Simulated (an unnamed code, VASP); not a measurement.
Two plane-wave programs on Li2O

The input INCAR:

```
  PREC = Accurate
  ENCUT = 750
  EDIFF = 1E-6
  ISMEAR = 0
  SIGMA = 0.05
  LREAL = False
  LASPH = True
  NELM = 120
  ALGO = Normal
  ISIF = 2
  LWAVE = False
  LCHARG = False
  GGA = PE
  NBANDS = 13
  GGA_COMPAT = False
```

Contents of KPOINTS:

```
Automatic mesh
0
Gamma
  8 8 8
```

Contents of POSCAR:

```
Li2O
1.0
    0.0000000000      2.3129114561      2.3129114561
    2.3129114561      0.0000000000      2.3129114561
    2.3129114561      2.3129114561      0.0000000000
Li O
2 1
Direct
    0.2154980307      0.2730013129      0.2269986871
    0.7154980307      0.7730013129      0.7269986871
    0.0299323291     -0.0199548861      0.0199548861
```

Input for the unnamed code:

```yaml
crystal:
  lattice:
    - [0.0, 2.3129114561, 2.3129114561]
    - [2.3129114561, 0.0, 2.3129114561]
    - [2.3129114561, 2.3129114561, 0.0]
  atoms:
    - { symbol: Li, position: [0.2154980307, 0.2730013129, 0.2269986871] }
    - { symbol: Li, position: [0.7154980307, 0.7730013129, 0.7269986871] }
    - { symbol: O, position: [0.0299323291, -0.0199548861, 0.0199548861] }
basis:
  ecutwfc: 520.0
kpoints:
  mp_grid: { grid: [8, 8, 8] }
hamiltonian:
  xc: pbe
scf:
  occupations: { method: gaussian, width: 0.05 }
output:
  forces: true
  stress: true
  eigenvalues: true
```

Change from the starting cell: mode 5 frozen in at -0.133 Å and mode 6 at -0.027 Å (largest displacements).

Alike in both runs: task single point; functional PBE; k mesh 8 × 8 × 8; occupations gaussian, width 0.05 eV; no spin polarisation.

|  | VASP | unnamed code |
| --- | --- | --- |
| version | VASP 6.6.1 | unnamed code |
| potentials or method | VASP PAW PBE potentials, release 64 (Li_sv, O), cutoff 750 eV | scalar-relativistic, plane waves, PAW |
| valence electrons in the cell | 12 | 12 |

|  | VASP | unnamed code | unnamed code less VASP |
| --- | --- | --- | --- |
| gap on the k mesh at the Fermi level (eV) | 4.81 | 4.82 | +0.014 |
| least direct gap on the mesh (eV) | 5.09 | 5.09 | -0.001 |
| pressure (GPa) | 3.0 | 3.2 | +0.16 |
| traceless stress, the component that is largest in VASP (GPa) | -1.74 | -1.63 | +0.106 |
| rms of the force components (eV/Å) | 0.525 | 0.507 | -0.0179 |

Atom by atom the forces differ by 0.018 eV/Å (rms over components). The functional is the same, so the differences come from potentials, cutoffs and numerics.

Time and hardware:

|  | unnamed code | VASP |
| --- | --- | --- |
| wall time | 3.3 s | not given |
| run on | 1 thread | 1 core |
| processor | Arm Neoverse V2 | Intel Xeon 8259CL |
| launch command | `dft run input.yaml --threads 1 --pin off --max-ram 2048MiB --backend cpu --events-out ev --progress --plain --runs-dir out` | `mpirun -np 1 vasp_std > vasp.out` |

Each time is that of a single run on a host shared with other jobs, which can slow it. A run may also have computed things that aren't shown. The unnamed code was a development build.
